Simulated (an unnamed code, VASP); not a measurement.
Given: the input of a run of the unnamed code on FeO.

input.yaml

```yaml
crystal:
  lattice:
    - [1.528879612, 0.8826990556, 2.5362637132]
    - [-1.528879612, 0.8826990556, 2.5362637132]
    - [0.0, -1.7653981111, 2.5362637132]
  atoms:
    - { symbol: Fe, position: [0.0, 0.0, 0.0], spin: 3.0 }
    - { symbol: O, position: [0.5, 0.5, 0.5] }
hamiltonian:
  xc: pbesol
  pseudopotentials: { kind: paw }
magnetization:
  spin_polarized: true
kpoints:
  mp_grid: { grid: [11, 11, 11] }
scf:
  occupations: { method: fermi_dirac, width: 0.05 }
output:
  forces: true
  stress: true
  eigenvalues: true
```

Potentials or basis: unnamed-code PAW.

The run is started by

```sh
$ dft run input.yaml --threads 1 --pin off --max-ram 3584MiB --backend cpu --events-out ev --progress --plain --runs-dir out
```

Set up the same calculation for VASP 6.6.1. Potentials there: VASP PAW PBE potentials, release 64 (Fe_sv, O).

As run (the cutoff follows the program's own potentials):

Contents of INCAR:

```
ALGO = Normal ; EDIFF = 1E-6
ENCUT = 700 ; GGA = PS
GGA_COMPAT = False ; ISIF = 2
ISMEAR = -1 ; ISPIN = 2
LASPH = True ; LCHARG = False
LMAXMIX = 4 ; LORBIT = 11
LREAL = False ; LWAVE = False
MAGMOM = 3 0 ; NBANDS = 22
NELM = 200 ; PREC = Accurate
SIGMA = 0.05
```

Contents of KPOINTS:

```
k-points
0
Gamma
  11 11 11
```

Contents of POSCAR:

```
FeO
1.0
    1.5288796120      0.8826990556      2.5362637132
   -1.5288796120      0.8826990556      2.5362637132
    0.0000000000     -1.7653981111      2.5362637132
Fe O
1 1
Direct
    0.0000000000      0.0000000000      0.0000000000
    0.5000000000      0.5000000000      0.5000000000
```

Potentials or basis: VASP PAW PBE potentials, release 64 (Fe_sv, O).

The run is started by

```console
$ cat potpaw_PBE.64/Fe_sv/POTCAR potpaw_PBE.64/O/POTCAR > POTCAR
$ mpirun -np 1 vasp_std > vasp.out
```

Both were run:

|  | VASP | unnamed code | unnamed code less VASP |
| --- | --- | --- | --- |
| gap on the k mesh at the Fermi level (eV) | none | none | - |
| pressure (GPa) | -13.6 | -12.6 | +1.00 |
| traceless stress, the component that is largest in VASP (GPa) | -0.68 | -0.67 | +0.007 |
| net moment per atom (μB) | 2.00 | 2.00 | 0.000 |
| size of the moment on the site where the two differ most (μB) | 0.29 | 0.32 | +0.027 |

VASP's potentials were made for PBE, not for PBEsol. Site moments also hang on the region over which each program counts them. A gap of «none» marks a metal or a gap that the smearing closes.

Cost of the runs:

|  | unnamed code | VASP |
| --- | --- | --- |
| wall time | 9.3 s | not given |
| run on | 1 thread | 1 core |
| processor | Intel Xeon at 2.3 GHz | Intel Xeon Platinum 8259CL (Skylake/Cascade Lake) |
| launch command | `dft run input.yaml --threads 1 --pin off --max-ram 3584MiB --backend cpu --events-out ev --progress --plain --runs-dir out` | `mpirun -np 1 vasp_std > vasp.out` |

Each time is that of a single run on a shared host, so it is rough. A run may also have computed things that aren't shown. The unnamed code was a development build. These times show the scale of the cost.
